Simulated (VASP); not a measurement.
# TlBi (Pm-3m) in VASP: further runs

Runs on TlBi. Level: LDA. Tasks: single point.

All numbers are computed with VASP 6.6.1; they aren't measurements. Logs are shortened: lines on timing, memory, paths and dates and some standing lists are left out, and cuts for length are marked.

## Step 1: The cell of the first run

It takes space group Pm-3m (No. 221, cubic). The conventional cell has a = 4.044 Å, b = 4.044 Å, c = 4.044 Å, α = 90.00°, β = 90.00°, γ = 90.00°. Within 4.6 Å of Tl (site symmetry m-3m) lie 8 Bi at 3.50 Å and 6 Tl at 4.04 Å. Bi (site symmetry m-3m) has 8 Tl at 3.50 Å and 6 Bi at 4.04 Å within 4.6 Å.

## Step 2: Single point, LDA

INCAR reads:

```
SYSTEM = TlBi
PREC = Accurate
ENCUT = 500
EDIFF = 1E-6
ISMEAR = -1
SIGMA = 0.1
LREAL = .FALSE.
LASPH = .TRUE.
NELM = 120
ALGO = Normal
ISIF = 2
LWAVE = .FALSE.
LCHARG = .FALSE.
NBANDS = 21
GGA_COMPAT = .FALSE.
```

KPOINTS reads:

```
Automatic mesh
0
G
  7 7 7
  0 0 0
```

POSCAR reads:

```
TlBi
1.0
    4.0442375107      0.0000000000      0.0000000000
    0.0000000000      4.0442375107      0.0000000000
    0.0000000000      0.0000000000      4.0442375107
Tl Bi
1 1
Direct
    0.0000000000      0.0000000000      0.0000000000
    0.5000000000      0.5000000000      0.5000000000
```

Potentials or basis: VASP PAW LDA potentials, release 64 (Tl_d, Bi_d).

The run is started by

```bash
$ cat potpaw_LDA.64/Tl_d/POTCAR potpaw_LDA.64/Bi_d/POTCAR > POTCAR
$ mpirun -np 1 vasp_std > vasp.out
```

OUTCAR:

```text
SYSTEM = TlBi
   PREC = Accurate
   ENCUT = 500
   EDIFF = 1E-6
   ISMEAR = -1
   LREAL = .FALSE.
   LASPH = .TRUE.
   NELM = 120
   ISIF = 2

 ion  position               nearest neighbor table
   1  0.000  0.000  0.000-   2 3.50   2 3.50   2 3.50   2 3.50   2 3.50   2 3.50   2 3.50   2 3.50

   2  0.500  0.500  0.500-   1 3.50   1 3.50   1 3.50   1 3.50   1 3.50   1 3.50   1 3.50   1 3.50

  LATTYP: Found a simple cubic cell.
 ALAT       =     4.0442375107

  Lattice vectors:

 A1 = (   4.0442375107,   0.0000000000,   0.0000000000)
 A2 = (   0.0000000000,   4.0442375107,   0.0000000000)
 A3 = (   0.0000000000,   0.0000000000,   4.0442375107)

Analysis of symmetry for initial positions (statically):
=====================================================================
 Subroutine PRICEL returns:
 Original cell was already a primitive cell.

 Routine SETGRP: Setting up the symmetry group for a
 simple cubic supercell.

 Subroutine GETGRP returns: Found 48 space group operations
 (whereof 48 operations were pure point group operations)
 out of a pool of 48 trial point group operations.

The static configuration has the point symmetry O_h .

Analysis of symmetry for dynamics (positions and initial velocities):
=====================================================================
 Subroutine PRICEL returns:
 Original cell was already a primitive cell.

 Routine SETGRP: Setting up the symmetry group for a
 simple cubic supercell.

 Subroutine GETGRP returns: Found 48 space group operations
 (whereof 48 operations were pure point group operations)
 out of a pool of 48 trial point group operations.

The dynamic configuration has the point symmetry O_h .

 Subroutine INISYM returns: Found 48 space group operations
 (whereof 48 operations are pure point group operations),
 and found     1 'primitive' translations

----------------------------------------------------------------------------------------

                                     Primitive cell

  volume of cell :      66.1470

  direct lattice vectors                    reciprocal lattice vectors
     4.044237511  0.000000000  0.000000000     0.247265399  0.000000000  0.000000000
     0.000000000  4.044237511  0.000000000     0.000000000  0.247265399  0.000000000
     0.000000000  0.000000000  4.044237511     0.000000000  0.000000000  0.247265399

  length of vectors
     4.044237511  4.044237511  4.044237511     0.247265399  0.247265399  0.247265399

  position of ions in fractional coordinates (direct lattice)
     0.000000000  0.000000000  0.000000000
     0.500000000  0.500000000  0.500000000

  ion indices of the primitive-cell ions
   primitive index   ion index
                 1           1
                 2           2

----------------------------------------------------------------------------------------

 KPOINTS: Automatic mesh

Automatic generation of k-mesh.
 Grid dimensions read from file:
 generate k-points for:    7    7    7

 Generating k-lattice:

  Cartesian coordinates                     Fractional coordinates (reciprocal lattice)
     0.035323628  0.000000000  0.000000000     0.142857143  0.000000000  0.000000000
     0.000000000  0.035323628  0.000000000     0.000000000  0.142857143  0.000000000
     0.000000000  0.000000000  0.035323628     0.000000000  0.000000000  0.142857143

  Length of vectors
     0.035323628  0.035323628  0.035323628

  Shift w.r.t. Gamma in fractional coordinates (k-lattice)
     0.000000000  0.000000000  0.000000000

 Subroutine IBZKPT returns following result:
 ===========================================

 Found     20 irreducible k-points:

 Following reciprocal coordinates:
            Coordinates               Weight
  0.000000  0.000000  0.000000      1.000000
  0.142857  0.000000  0.000000      6.000000
  0.285714  0.000000  0.000000      6.000000
  0.428571  0.000000  0.000000      6.000000
  0.142857  0.142857  0.000000     12.000000
  0.285714  0.142857  0.000000     24.000000
[... 12 lines left out ...]
  0.428571  0.428571  0.285714     24.000000
  0.428571  0.428571  0.428571      8.000000
   k-points           NKPTS =     20   k-points in BZ     NKDIM =     20   number of bands    NBANDS=     21
   number of dos      NEDOS =    301   number of ions     NIONS =      2
   total plane-waves  NPLWV =  27000
   dimension x,y,z NGX =    30 NGY =   30 NGZ =   30
   dimension x,y,z NGXF=    60 NGYF=   60 NGZF=   60
   ions per type =               1   1
   NGX,Y,Z   is equivalent  to a cutoff of  12.33, 12.33, 12.33 a.u.
   NGXF,Y,Z  is equivalent  to a cutoff of  24.66, 24.66, 24.66 a.u.
 SYSTEM =  TlBi
   PREC   = accura    normal or accurate (medium, high low for compatibility)
   ISTART =      0    job   : 0-new  1-cont  2-samecut
   ICHARG =      2    charge: 1-file 2-atom 10-const
   ISPIN  =      1    spin polarized calculation?
   LNONCOLLINEAR =      F non collinear calculations
   LSORBIT =      F    spin-orbit coupling
   LASPH  =      T    aspherical Exc in radial PAW
   ENCUT  =  500.0 eV  36.75 Ry    6.06 a.u.   7.37  7.37  7.37*2*pi/ulx,y,z
   NELM   =    120;   NELMIN=  2; NELMDL= -5     # of ELM steps
   EDIFF  = 0.1E-05   stopping-criterion for ELM
   LREAL  =      F    real-space projection
[... 7 lines left out ...]
   TEBEG  =    0.0;   TEEND  =   0.0 temperature during run
   PSTRESS=    0.0 pullay stress
   NELECT =      28.0000    total number of electrons
   NUPDOWN=      -1.0000    fix difference up-down
   EMIN   =  10.00;   EMAX   =-10.00  energy-range for DOS
   EFERMI =   0.00;   METHOD = LEGACY
   ISMEAR =    -1;   SIGMA  =   0.10  broadening in eV -4-tet -1-fermi 0-gaus
   EFERMI_NEDOS =   21; number of points for ismear=-14 and -15
   IALGO  =     38    algorithm
   IMIX   =      4    mixing-type and parameters
     AMIX     =   0.40;   BMIX     =  1.00
     AMIX_MAG =   1.60;   BMIX_MAG =  1.00
  volume/ion in A,a.u.               =      33.07       223.19
  Fermi-wavevector in a.u.,A,eV,Ry     =   1.229205  2.322860 20.557642  1.510944
  Thomas-Fermi vector in A             =   2.364101
   LORBIT       =      0    0 simple, 1 ext, 2 COOP (PROOUT), +10 PAW based schemes
   GGA     = CA    functional components
   LHFCALC =     F    Hartree Fock is set to
   AEXX    =    0.0000 exact exchange contribution
   IVDW    =     0    specifies the selected vdW correction
   LEPSILON=     F    determine dielectric tensor
   LRPA    =     F    only Hartree local field effects (RPA)
 non-spin polarized calculation
  energy-cutoff  :      500.00
  volume of cell :       66.15
 maximum number of plane-waves:      1743
 NGX is ok and might be reduce to    30

 number of electron      28.0000009 magnetization

 Free energy of the ion-electron system (eV)
  ---------------------------------------------------
  ext. energy  EPLUGINS =         0.00000000
  ---------------------------------------------------
  free energy    TOTEN  =        -7.21016018 eV

  energy without entropy =       -7.16097242  energy(sigma->0) =       -7.18556630

 E-fermi :   5.8417     XC(G=0): -10.0288

 val. band max:        5.8035144644   @ k =   0.1429   0.1429   0.0000
 cond. band min:       5.8782581708   @ k =   0.2857   0.2857   0.1429
 fundamental gap:      0.0747437064
 Fermi energy:         5.8417090758

 k-point     1 :       0.0000    0.0000    0.0000
  band No.  band energies     occupation
      1     -16.9628      2.00000
      2     -16.9628      2.00000
      3     -16.9385      2.00000
      4     -16.9385      2.00000
      5     -16.9385      2.00000
      6      -6.0395      2.00000
[... 13 lines left out ...]
     20      13.0566      0.00000
     21      16.9020      0.00000

 k-point     2 :       0.1429    0.0000    0.0000
  band No.  band energies     occupation
      1     -16.9625      2.00000
      2     -16.9568      2.00000
      3     -16.9401      2.00000
      4     -16.9401      2.00000
      5     -16.9382      2.00000
      6      -5.9014      2.00000
[... 13 lines left out ...]
     20      12.4405      0.00000
     21      15.9717      0.00000

 k-point     3 :       0.2857    0.0000    0.0000
  band No.  band energies     occupation
      1     -16.9619      2.00000
      2     -16.9437      2.00000
      3     -16.9437      2.00000
      4     -16.9432      2.00000
      5     -16.9377      2.00000
      6      -5.5423      2.00000
[... 13 lines left out ...]
     20      14.2708      0.00000
     21      14.4616      0.00000

 k-point     4 :       0.4286    0.0000    0.0000
  band No.  band energies     occupation
      1     -16.9615      2.00000
      2     -16.9465      2.00000
      3     -16.9465      2.00000
      4     -16.9373      2.00000
      5     -16.9324      2.00000
      6      -5.4725      2.00000
[... 13 lines left out ...]
     20      13.3422      0.00000
     21      17.3825      0.00000

 k-point     5 :       0.1429    0.1429    0.0000
  band No.  band energies     occupation
      1     -16.9594      2.00000
      2     -16.9536      2.00000
      3     -16.9418      2.00000
      4     -16.9400      2.00000
      5     -16.9397      2.00000
      6      -5.7946      2.00000
[... 13 lines left out ...]
     20      12.8491      0.00000
     21      15.4010      0.00000
[... 286 lines left out ...]
     20      15.7573      0.00000
     21      15.7573      0.00000

 k-point    18 :       0.4286    0.2857    0.2857
  band No.  band energies     occupation
      1     -16.9532      2.00000
      2     -16.9523      2.00000
      3     -16.9490      2.00000
      4     -16.9321      2.00000
      5     -16.9213      2.00000
      6      -5.6420      2.00000
[... 13 lines left out ...]
     20      16.3041      0.00000
     21      17.0925      0.00000

 k-point    19 :       0.4286    0.4286    0.2857
  band No.  band energies     occupation
      1     -16.9563      2.00000
      2     -16.9523      2.00000
      3     -16.9522      2.00000
      4     -16.9265      2.00000
      5     -16.9156      2.00000
      6      -5.6264      2.00000
[... 13 lines left out ...]
     20      18.2011      0.00000
     21      18.7513      0.00000

 k-point    20 :       0.4286    0.4286    0.4286
  band No.  band energies     occupation
      1     -16.9557      2.00000
      2     -16.9554      2.00000
      3     -16.9554      2.00000
      4     -16.9154      2.00000
      5     -16.9154      2.00000
      6      -5.5279      2.00000
[... 13 lines left out ...]
     20      19.7523      0.00000
     21      19.7523      0.00000

------------------------ aborting loop because EDIFF is reached ----------------------------------------

  FORCE on cell =-STRESS in cart. coord.  units (eV):
  Direction    XX          YY          ZZ          XY          YZ          ZX
  --------------------------------------------------------------------------------------
  -------------------------------------------------------------------------------------
  Total       -2.1549599     -2.1549599     -2.1549599     -0.0000000      0.0000000     -0.0000000
  in kB      -52.1963113    -52.1963113    -52.1963113     -0.0000000      0.0000000     -0.0000000
  external PRESSURE =     -52.1963113 kB  Pullay stress =       0.0000000 kB

 VOLUME and BASIS-vectors are now :
 -----------------------------------------------------------------------------
  energy-cutoff  :      500.00
  volume of cell :       66.15
      direct lattice vectors                 reciprocal lattice vectors
     4.044237511  0.000000000  0.000000000     0.247265399  0.000000000  0.000000000
     0.000000000  4.044237511  0.000000000     0.000000000  0.247265399  0.000000000
     0.000000000  0.000000000  4.044237511     0.000000000  0.000000000  0.247265399

 POSITION                                       TOTAL-FORCE (eV/Angst)
 -----------------------------------------------------------------------------------
      0.00000      0.00000      0.00000         0.000000      0.000000      0.000000
      2.02212      2.02212      2.02212         0.000000      0.000000      0.000000
 -----------------------------------------------------------------------------------
    total drift:                                0.000000      0.000000      0.000000

  FREE ENERGIE OF THE ION-ELECTRON SYSTEM (eV)
  ---------------------------------------------------
  free  energy   TOTEN  =        -7.2101601813 eV

  energy  without entropy=       -7.1609724215  energy(sigma->0) =       -7.18556630
```

Wall time 16 s (1 thread of Intel Xeon (Emerald Rapids), shared host); peak memory 0.16 GiB.

What came out:

* Free energy: -7.2102 eV
* Pressure: -5.2 GPa
* Band gap on the k mesh: zero (bands 14 and 15 overlap by 2.76 eV)

Caveat: the cell stands under tension; spin-orbit coupling is left out, which moves the levels of the heavy elements.

## Step 3: Single point, LDA

This run uses another cell than the first one, of 31.80 Å³/atom.

INCAR reads:

```
SYSTEM = TlBi
ALGO = Normal
EDIFF = 1E-6
ENCUT = 500
GGA = CA
GGA_COMPAT = .FALSE.
ISIF = 2
ISMEAR = -1
LASPH = .TRUE.
LCHARG = .FALSE.
LREAL = .FALSE.
LWAVE = .FALSE.
NBANDS = 21
NELM = 120
PREC = Accurate
SIGMA = 0.1
```

KPOINTS reads:

```
k-points
0
G
  7 7 7
  0 0 0
```

POSCAR reads:

```
TlBi
1.0
    3.9917090000      0.0000000000      0.0000000000
    0.0000000000      3.9917090000      0.0000000000
    0.0000000000      0.0000000000      3.9917090000
Tl Bi
1 1
Direct
    0.0000000000      0.0000000000      0.0000000000
    0.5000000000      0.5000000000      0.5000000000
```

Potentials or basis: VASP PAW LDA potentials, release 64 (Tl_d, Bi_d).

The run is started by

```bash
$ cat potpaw_LDA.64/Tl_d/POTCAR potpaw_LDA.64/Bi_d/POTCAR > POTCAR
$ mpirun -np 1 vasp_std > vasp.out
```

Wall time 14 s (1 thread of Intel Xeon 8481C, shared host); peak memory 0.16 GiB.

The run converged. Its results:

```yaml
Free_energy: -7.2843 eV
Pressure: -4.3 GPa
Band_gap_on_the_k_mesh: zero (bands 14 and 15 overlap by 2.90 eV)
```

Levels at points of the mesh, in eV from the Fermi level:
```csv
k point,band 10,band 11,band 12,band 13,band 14,band 15,band 16,band 17,band 18,band 19
"(0.00, 0.00, 0.00)",-11.25,-11.25,-4.76,-0.52,-0.52,-0.52,4.84,4.84,7.48,7.48
```

Caveat: the cell stands under tension; spin-orbit coupling is left out, which moves the levels of the heavy elements.

## Step 4: Single point, LDA

This run uses another cell than the first one, of 34.35 Å³/atom.

INCAR reads:

```
SYSTEM = TlBi
PREC = Accurate
ENCUT = 500
EDIFF = 1E-6
ISMEAR = -1
SIGMA = 0.1
LREAL = .FALSE.
LASPH = .TRUE.
NELM = 120
ALGO = Normal
ISIF = 2
LWAVE = .FALSE.
LCHARG = .TRUE.
GGA = CA
LELF = .TRUE.
LVHAR = .TRUE.
NBANDS = 21
GGA_COMPAT = .FALSE.
```

KPOINTS reads:

```
Automatic mesh
0
G
  7 7 7
  0 0 0
```

POSCAR reads:

```
TlBi
1.0
    4.0954358257      0.0000000000      0.0000000000
    0.0000000000      4.0954358257      0.0000000000
    0.0000000000      0.0000000000      4.0954358257
Tl Bi
1 1
Direct
    0.0000000000      0.0000000000      0.0000000000
    0.5000000000      0.5000000000      0.5000000000
```

The run is started by

```bash
$ cat potpaw_LDA.64/Tl_d/POTCAR potpaw_LDA.64/Bi_d/POTCAR > POTCAR
$ mpirun -np 1 vasp_std > vasp.out
```

Run time: 12 s. Hardware: 1 thread of Intel Xeon 8481C, shared host; peak memory 0.16 GiB.

The run converged. Its results:

```
Free energy            : -7.1228 eV
Pressure               : -5.9 GPa
Band gap on the k mesh : zero (bands 14 and 15 overlap by 2.62 eV)
```

Levels at points of the mesh, in eV from the Fermi level:
```
           k point  band 10  band 11  band 12  band 13  band 14  band 15  band 16  band 17  band 18  band 19
(0.00, 0.00, 0.00)   -11.13   -11.13    -4.89    -0.39    -0.39    -0.39     4.84     4.84     6.96     6.96
```

Caveat: the cell stands under tension; spin-orbit coupling is left out, which moves the levels of the heavy elements.

## Step 5: Single point, LDA

This run uses another cell than the first one, of 29.26 Å³/atom.

INCAR reads:

```
ALGO = Normal
EDIFF = 1E-6
ENCUT = 500
GGA = CA
GGA_COMPAT = False
ISIF = 2
ISMEAR = -1
LASPH = True
LCHARG = False
LREAL = False
LWAVE = False
NBANDS = 21
NELM = 120
PREC = Accurate
SIGMA = 0.1
```

KPOINTS reads:

```
k-points
0
Gamma
  7 7 7
```

POSCAR reads:

```
TlBi
1.0
    3.8822915709      0.0000000000      0.0000000000
    0.0000000000      3.8822915709      0.0000000000
    0.0000000000      0.0000000000      3.8822915709
Tl Bi
1 1
Direct
    0.0000000000      0.0000000000      0.0000000000
    0.5000000000      0.5000000000      0.5000000000
```

The run is started by

```bash
$ cat potpaw_LDA.64/Tl_d/POTCAR potpaw_LDA.64/Bi_d/POTCAR > POTCAR
$ mpirun -np 1 vasp_std > vasp.out
```

Wall time 11 s (1 thread of Intel Xeon 8481C, shared host); peak memory 0.15 GiB.

The run converged. Its results:

- Free energy: -7.3739 eV
- Pressure: -1.3 GPa
- Band gap on the k mesh: zero (bands 14 and 15 overlap by 3.21 eV)

Levels at points of the mesh, in eV from the Fermi level:
| k point | band 12 | band 13 | band 14 | band 15 | band 16 | band 17 |
| --- | --- | --- | --- | --- | --- | --- |
| (0.00, 0.00, 0.00) | -4.59 | -0.69 | -0.69 | -0.69 | 4.84 | 4.84 |

Caveat: spin-orbit coupling is left out, which moves the levels of the heavy elements.

## Step 6: Overview

| cell | gap on the mesh (eV) | pressure (GPa) |
| --- | --- | --- |
| a = 4.044 Å, 2 atoms | none | -5.2 |
| a = 3.992 Å, 2 atoms | none | -4.3 |
| a = 4.095 Å, 2 atoms | none | -5.9 |
| a = 3.882 Å, 2 atoms | none | -1.3 |

Alike in all rows: task single point; level LDA; potentials or basis VASP PAW LDA potentials, release 64 (Tl_d, Bi_d); no spin polarisation; k mesh 7 × 7 × 7; cutoff (eV) 500; smearing fermi-dirac 0.1 eV.

Caveats: spin-orbit coupling is left out, which moves the levels of the heavy elements; the cell stands under tension (at least some runs).

Total energies depend on the potentials used, so only differences within one code and one set of settings carry meaning.

The gap in the log of VASP goes by the Fermi energy; the results here count the filled bands.